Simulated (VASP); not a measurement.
# TiO2 in VASP: a series of runs

Aim: see how the results for TiO2 move with the level of theory and the settings. Levels: PBE, r2SCAN. Tasks: single point.

All numbers are computed with VASP 6.6.1; they aren't measurements. Logs are shortened: lines on timing, memory, paths and dates and some standing lists are left out, and cuts for length are marked.

## Step 1: The cell of the first run

It takes space group P4_2/mnm (No. 136, tetragonal). The conventional cell has a = 4.543 Å, b = 4.543 Å, c = 2.954 Å, α = 90.00°, β = 90.00°, γ = 90.00°. Ti (site symmetry mmm) has 6 O at 1.94 to 1.95 Å within 2.6 Å. O (site symmetry m2m) has 3 Ti at 1.94 to 1.95 Å and 1 O at 2.52 Å within 2.6 Å.

## Step 2: Single point, PBE (biaxial xy strain -1.2%)

INCAR reads:

```
SYSTEM = TiO2
PREC = Accurate
ENCUT = 520
EDIFF = 1E-6
ISMEAR = -1
SIGMA = 0.02
LREAL = .FALSE.
LASPH = .TRUE.
NELM = 80
ALGO = Normal
ISIF = 2
LWAVE = .FALSE.
LCHARG = .TRUE.
GGA = PE
LELF = .TRUE.
LVHAR = .TRUE.
NBANDS = 33
```

KPOINTS reads:

```
regular mesh
0
G
  6 6 8
  0 0 0
```

POSCAR reads:

```
TiO2
1.0
    4.5430629079      0.0000000000      0.0000000000
    0.0000000000      4.5430629079      0.0000000000
    0.0000000000      0.0000000000      2.9535015015
Ti O
2 4
Direct
    0.0000000000      0.0000000000      0.0000000000
    0.5000000000      0.5000000000      0.5000000000
    0.3039072806      0.3039072806      0.0000000000
    0.1960927194      0.8039072806      0.5000000000
    0.6960927194      0.6960927194      0.0000000000
    0.8039072806      0.1960927194      0.5000000000
```

Potentials or basis: VASP PAW PBE potentials, release 64 (Ti_sv, O).

Run with:

```console
> cat potpaw_PBE.64/Ti_sv/POTCAR potpaw_PBE.64/O/POTCAR > POTCAR
> mpirun -np 1 vasp_std > vasp.out
```

OUTCAR:

```text
SYSTEM = TiO2
   PREC = Accurate
   ENCUT = 520
   EDIFF = 1E-6
   ISMEAR = -1
   LREAL = .FALSE.
   LASPH = .TRUE.
   NELM = 80
   ISIF = 2
   GGA = PE

 ion  position               nearest neighbor table
   1  0.000  0.000  0.000-   4 1.94   6 1.94   4 1.94   6 1.94   5 1.95   3 1.95
   2  0.500  0.500  0.500-   3 1.94   5 1.94   3 1.94   5 1.94   4 1.95   6 1.95
   3  0.304  0.304  0.000-   2 1.94   2 1.94   1 1.95
   4  0.196  0.804  0.500-   1 1.94   1 1.94   2 1.95
   5  0.696  0.696  0.000-   2 1.94   2 1.94   1 1.95
   6  0.804  0.196  0.500-   1 1.94   1 1.94   2 1.95

  LATTYP: Found a simple tetragonal cell.
 ALAT       =     4.5430629079
 C/A-ratio  =     0.6501123936

  Lattice vectors:

 A1 = (   4.5430629079,   0.0000000000,   0.0000000000)
 A2 = (   0.0000000000,   4.5430629079,   0.0000000000)
 A3 = (   0.0000000000,   0.0000000000,   2.9535015015)

Analysis of symmetry for initial positions (statically):
=====================================================================
 Subroutine PRICEL returns:
 Original cell was already a primitive cell.

 Routine SETGRP: Setting up the symmetry group for a
 simple tetragonal supercell.

 Subroutine GETGRP returns: Found 16 space group operations
 (whereof  8 operations were pure point group operations)
 out of a pool of 16 trial point group operations.

The static configuration has the point symmetry D_2h.
 The point group associated with its full space group is D_4h.

Analysis of symmetry for dynamics (positions and initial velocities):
=====================================================================
 Subroutine PRICEL returns:
 Original cell was already a primitive cell.

 Routine SETGRP: Setting up the symmetry group for a
 simple tetragonal supercell.

 Subroutine GETGRP returns: Found 16 space group operations
 (whereof  8 operations were pure point group operations)
 out of a pool of 16 trial point group operations.

The dynamic configuration has the point symmetry D_2h.
 The point group associated with its full space group is D_4h.

 Subroutine INISYM returns: Found 16 space group operations
 (whereof  8 operations are pure point group operations),
 and found     1 'primitive' translations

----------------------------------------------------------------------------------------

                                     Primitive cell

  volume of cell :      60.9586

  direct lattice vectors                    reciprocal lattice vectors
     4.543062908  0.000000000  0.000000000     0.220115816  0.000000000  0.000000000
     0.000000000  4.543062908  0.000000000     0.000000000  0.220115816  0.000000000
     0.000000000  0.000000000  2.953501501     0.000000000  0.000000000  0.338581172

  length of vectors
     4.543062908  4.543062908  2.953501501     0.220115816  0.220115816  0.338581172

  position of ions in fractional coordinates (direct lattice)
     0.000000000  0.000000000  0.000000000
     0.500000000  0.500000000  0.500000000
     0.303907281  0.303907281  0.000000000
     0.196092719  0.803907281  0.500000000
     0.696092719  0.696092719  0.000000000
     0.803907281  0.196092719  0.500000000

  ion indices of the primitive-cell ions
   primitive index   ion index
                 1           1
                 2           2
                 3           3
                 4           4
                 5           5
                 6           6

----------------------------------------------------------------------------------------

 KPOINTS: regular mesh

Automatic generation of k-mesh.
 Grid dimensions read from file:
 generate k-points for:    6    6    8

 Generating k-lattice:

  Cartesian coordinates                     Fractional coordinates (reciprocal lattice)
     0.036685969  0.000000000  0.000000000     0.166666667  0.000000000  0.000000000
     0.000000000  0.036685969  0.000000000     0.000000000  0.166666667  0.000000000
     0.000000000  0.000000000  0.042322647     0.000000000  0.000000000  0.125000000

  Length of vectors
     0.036685969  0.036685969  0.042322647

  Shift w.r.t. Gamma in fractional coordinates (k-lattice)
     0.000000000  0.000000000  0.000000000

 Subroutine IBZKPT returns following result:
 ===========================================

 Found     50 irreducible k-points:

 Following reciprocal coordinates:
            Coordinates               Weight
  0.000000  0.000000  0.000000      1.000000
  0.166667  0.000000  0.000000      4.000000
  0.333333  0.000000  0.000000      4.000000
  0.500000  0.000000  0.000000      2.000000
  0.166667  0.166667  0.000000      4.000000
  0.333333  0.166667  0.000000      8.000000
[... 16 lines left out ...]
  0.333333  0.000000  0.250000      8.000000
  0.500000  0.000000  0.250000      4.000000
 [... further k-points ...]
   k-points           NKPTS =     50   k-points in BZ     NKDIM =     50   number of bands    NBANDS=     33
   number of dos      NEDOS =    301   number of ions     NIONS =      6
   total plane-waves  NPLWV =  31104
   dimension x,y,z NGX =    36 NGY =   36 NGZ =   24
   dimension x,y,z NGXF=    72 NGYF=   72 NGZF=   48
   ions per type =               2   4
   NGX,Y,Z   is equivalent  to a cutoff of  13.17, 13.17, 13.51 a.u.
   NGXF,Y,Z  is equivalent  to a cutoff of  26.35, 26.35, 27.02 a.u.
 SYSTEM =  TiO2
   PREC   = accura    normal or accurate (medium, high low for compatibility)
   ISTART =      0    job   : 0-new  1-cont  2-samecut
   ICHARG =      2    charge: 1-file 2-atom 10-const
   ISPIN  =      1    spin polarized calculation?
   LNONCOLLINEAR =      F non collinear calculations
   LSORBIT =      F    spin-orbit coupling
   LASPH  =      T    aspherical Exc in radial PAW
   ENCUT  =  520.0 eV  38.22 Ry    6.18 a.u.   8.45  8.45  5.49*2*pi/ulx,y,z
   NELM   =     80;   NELMIN=  2; NELMDL= -5     # of ELM steps
   EDIFF  = 0.1E-05   stopping-criterion for ELM
   LREAL  =      F    real-space projection
   EDIFFG = 0.1E-04   stopping-criterion for IOM
   NSW    =      0    number of steps for IOM
   IBRION =     -1    ionic relax: 0-MD 1-quasi-New 2-CG
   NFREE  =      0    steps in history (QN), initial steepest desc. (CG)
   ISIF   =      2    stress and relaxation
   ISYM   =      2    0-nonsym 1-usesym 2-fastsym
   POTIM  = 0.5000    time-step for ionic-motion
   TEBEG  =    0.0;   TEEND  =   0.0 temperature during run
   PSTRESS=    0.0 pullay stress
   NELECT =      48.0000    total number of electrons
   NUPDOWN=      -1.0000    fix difference up-down
   EMIN   =  10.00;   EMAX   =-10.00  energy-range for DOS
   EFERMI =   0.00;   METHOD = LEGACY
   ISMEAR =    -1;   SIGMA  =   0.02  broadening in eV -4-tet -1-fermi 0-gaus
   EFERMI_NEDOS =   21; number of points for ismear=-14 and -15
   IALGO  =     38    algorithm
   IMIX   =      4    mixing-type and parameters
     AMIX     =   0.40;   BMIX     =  1.00
     AMIX_MAG =   1.60;   BMIX_MAG =  1.00
  volume/ion in A,a.u.               =      10.16        68.56
  Fermi-wavevector in a.u.,A,eV,Ry     =   1.511740  2.856774 31.094168  2.285357
  Thomas-Fermi vector in A             =   2.621757
   LORBIT       =      0    0 simple, 1 ext, 2 COOP (PROOUT), +10 PAW based schemes
   GGA     = PE    functional components
   LHFCALC =     F    Hartree Fock is set to
   AEXX    =    0.0000 exact exchange contribution
   IVDW    =     0    specifies the selected vdW correction
   LEPSILON=     F    determine dielectric tensor
   LRPA    =     F    only Hartree local field effects (RPA)
 non-spin polarized calculation
  energy-cutoff  :      520.00
  volume of cell :       60.96
 maximum number of plane-waves:      1663
 NGX is ok and might be reduce to    36

 number of electron      47.9999999 magnetization

 Free energy of the ion-electron system (eV)
  ---------------------------------------------------
  ext. energy  EPLUGINS =         0.00000000
  ---------------------------------------------------
  free energy    TOTEN  =       -53.56357376 eV

  energy without entropy =      -53.56357376  energy(sigma->0) =      -53.56357376

 E-fermi :   5.5422     XC(G=0): -11.5457

 val. band max:        5.1479927354   @ k =   0.0000   0.0000   0.0000
 cond. band min:       7.0212314485   @ k =   0.0000   0.0000   0.0000
 fundamental gap:      1.8732387131
 Fermi energy:         5.5421785503

 k-point     1 :       0.0000    0.0000    0.0000
  band No.  band energies     occupation
      1     -51.7458      2.00000
      2     -51.7259      2.00000
      3     -28.0773      2.00000
      4     -28.0773      2.00000
      5     -27.8952      2.00000
      6     -27.8952      2.00000
[... 25 lines left out ...]
     32      11.8630      0.00000
     33      11.8630      0.00000

 k-point     2 :       0.1667    0.0000    0.0000
  band No.  band energies     occupation
      1     -51.7444      2.00000
      2     -51.7272      2.00000
      3     -28.0672      2.00000
      4     -28.0661      2.00000
      5     -27.9076      2.00000
      6     -27.9065      2.00000
[... 25 lines left out ...]
     32      11.7597      0.00000
     33      11.7823      0.00000

 k-point     3 :       0.3333    0.0000    0.0000
  band No.  band energies     occupation
      1     -51.7408      2.00000
      2     -51.7308      2.00000
      3     -28.0399      2.00000
      4     -28.0370      2.00000
      5     -27.9393      2.00000
      6     -27.9364      2.00000
[... 25 lines left out ...]
     32      11.5522      0.00000
     33      11.5959      0.00000

 k-point     4 :       0.5000    0.0000    0.0000
  band No.  band energies     occupation
      1     -51.7358      2.00000
      2     -51.7358      2.00000
      3     -28.0136      2.00000
      4     -28.0136      2.00000
      5     -27.9640      2.00000
      6     -27.9640      2.00000
[... 25 lines left out ...]
     32      11.4485      0.00000
     33      11.4677      0.00000

 k-point     5 :       0.1667    0.1667    0.0000
  band No.  band energies     occupation
      1     -51.7432      2.00000
      2     -51.7283      2.00000
      3     -28.0809      2.00000
      4     -28.0354      2.00000
      5     -27.9402      2.00000
      6     -27.8930      2.00000
[... 604 lines left out ...]
 k-point    22 :       0.1667    0.0000    0.2500
  band No.  band energies     occupation
      1     -51.7212      2.00000
      2     -51.7090      2.00000
      3     -28.0910      2.00000
      4     -28.0675      2.00000
      5     -28.0030      2.00000
      6     -27.9988      2.00000
[... 25 lines left out ...]
     32      10.9790      0.00000
     33      11.2797      0.00000

 k-point    23 :       0.3333    0.0000    0.2500
  band No.  band energies     occupation
      1     -51.7186      2.00000
      2     -51.7115      2.00000
      3     -28.0970      2.00000
      4     -28.0817      2.00000
      5     -27.9800      2.00000
      6     -27.9705      2.00000
[... 25 lines left out ...]
     32      10.5473      0.00000
     33      11.4701      0.00000

 k-point    24 :       0.5000    0.0000    0.2500
  band No.  band energies     occupation
      1     -51.7150      2.00000
      2     -51.7150      2.00000
      3     -28.0936      2.00000
      4     -28.0936      2.00000
      5     -27.9566      2.00000
      6     -27.9566      2.00000
[... 25 lines left out ...]
     32      10.4003      0.00000
     33      11.9373      0.00000

 [... further k-points ...]

------------------------ aborting loop because EDIFF is reached ----------------------------------------

  FORCE on cell =-STRESS in cart. coord.  units (eV):
  Direction    XX          YY          ZZ          XY          YZ          ZX
  --------------------------------------------------------------------------------------
  -------------------------------------------------------------------------------------
  Total        4.5570702      4.5570702      3.8477483      0.0000000      0.0000000      0.0000000
  in kB      119.7737373    119.7737373    101.1305910      0.0000000      0.0000000      0.0000000
  external PRESSURE =     113.5593552 kB  Pullay stress =       0.0000000 kB

 VOLUME and BASIS-vectors are now :
 -----------------------------------------------------------------------------
  energy-cutoff  :      520.00
  volume of cell :       60.96
      direct lattice vectors                 reciprocal lattice vectors
     4.543062908  0.000000000  0.000000000     0.220115816  0.000000000  0.000000000
     0.000000000  4.543062908  0.000000000     0.000000000  0.220115816  0.000000000
     0.000000000  0.000000000  2.953501501     0.000000000  0.000000000  0.338581172

 POSITION                                       TOTAL-FORCE (eV/Angst)
 -----------------------------------------------------------------------------------
      0.00000      0.00000      0.00000        -0.000000     -0.000000      0.000000
      2.27153      2.27153      1.47675        -0.000000     -0.000000      0.000000
      1.38067      1.38067      0.00000        -0.047870     -0.047870     -0.000000
      0.89086      3.65220      1.47675         0.047870     -0.047870     -0.000000
      3.16239      3.16239      0.00000         0.047870      0.047870      0.000000
      3.65220      0.89086      1.47675        -0.047870      0.047870      0.000000
 -----------------------------------------------------------------------------------
    total drift:                                0.000000      0.000000      0.000000

  FREE ENERGIE OF THE ION-ELECTRON SYSTEM (eV)
  ---------------------------------------------------
  free  energy   TOTEN  =       -53.5635737608 eV

  energy  without entropy=      -53.5635737607  energy(sigma->0) =      -53.56357376
```

It took 51 s on 1 thread of Intel Xeon Platinum 8488C (Sapphire Rapids), shared host; peak memory 0.22 GiB.

What came out:

* Free energy: -53.5636 eV
* Pressure: 11.4 GPa
* Largest force: 0.068 eV/Å
* Band gap on the k mesh: 1.87 eV

Forces on the atoms (eV/Å):
```
Ti   0.000  0.000  0.000
Ti   0.000  0.000  0.000
O   -0.048 -0.048  0.000
O    0.048 -0.048  0.000
O    0.048  0.048  0.000
O   -0.048  0.048  0.000
```

Stress tensor (GPa, compression positive):
```
11.98  0.00  0.00
 0.00 11.98  0.00
 0.00  0.00 10.11
```

Caveat: the cell differs from its parent crystal (biaxial xy strain -1.2%); the cell stands under pressure.

## Step 3: Single point, PBE

This run uses another cell than the first one, of 10.40 Å³/atom.

INCAR reads:

```
PREC     = Accurate       # precision mode
ENCUT    = 520            # plane-wave cutoff, eV
EDIFF    = 1E-6           # SCF threshold, eV
ISMEAR   = -1             # smearing method
SIGMA    = 0.02           # smearing width, eV
LREAL    = F              # projectors in reciprocal space
LASPH    = T              # aspherical terms in the spheres
NELM     = 60             # most SCF steps
ALGO     = Normal         # electronic algorithm
ISIF     = 2              # what is computed and relaxed
LWAVE    = F              # write WAVECAR
LCHARG   = F              # write CHGCAR
GGA      = PE             # functional
NBANDS   = 33             # bands
```

KPOINTS reads:

```
Automatic mesh
0
Gamma
  6 6 8
```

POSCAR reads:

```
TiO2
1.0
    4.5968460062      0.0000000000      0.0000000000
    0.0000000000      4.5968460062      0.0000000000
    0.0000000000      0.0000000000      2.9535015015
Ti O
2 4
Direct
    0.0000000000      0.0000000000      0.0000000000
    0.5000000000      0.5000000000      0.5000000000
    0.3046430012      0.3046430012      0.0000000000
    0.1953569988      0.8046430012      0.5000000000
    0.6953569988      0.6953569988      0.0000000000
    0.8046430012      0.1953569988      0.5000000000
```

Potentials or basis: VASP PAW PBE potentials, release 64 (Ti_sv, O).

Run with:

```console
> cat potpaw_PBE.64/Ti_sv/POTCAR potpaw_PBE.64/O/POTCAR > POTCAR
> mpirun -np 1 vasp_std > vasp.out
```

Wall time 54 s (1 thread of Intel Xeon Platinum 8488C (Sapphire Rapids), shared host); peak memory 0.22 GiB.

The run converged. Its results:

```
Free energy            : -53.6448 eV
Pressure               : 5.9 GPa
Largest force          : 0.081 eV/Å
Band gap on the k mesh : 1.86 eV
```

Forces in eV/Å, atoms in the order of the input:
```
Ti   0.000  0.000  0.000
Ti   0.000  0.000  0.000
O   -0.058 -0.058  0.000
O    0.058 -0.058  0.000
O    0.058  0.058  0.000
O   -0.058  0.058  0.000
```

Levels at points of the mesh, in eV from the valence-band top:
```
           k point  band 21  band 22  band 23  band 24  band 25  band 26  band 27  band 28
(0.00, 0.00, 0.00)    -0.70    -0.45    -0.45     0.00     1.86     2.16     2.40     2.50
(0.50, 0.00, 0.00)    -1.63    -1.63    -0.74    -0.74     2.53     2.53     3.02     3.02
(0.50, 0.50, 0.00)    -1.30    -1.30    -1.06    -1.06     1.90     1.90     2.52     2.52
(0.00, 0.00, 0.50)    -2.36    -2.36    -1.43    -1.43     2.96     2.96     3.18     3.18
(0.50, 0.00, 0.50)    -2.04    -2.04    -1.04    -1.04     1.90     1.90     3.20     3.20
(0.50, 0.50, 0.50)    -1.28    -1.28    -0.67    -0.67     2.59     2.59     3.21     3.21
```

Caveat: the cell stands under pressure.

(Part 1 of 2 ends here.)
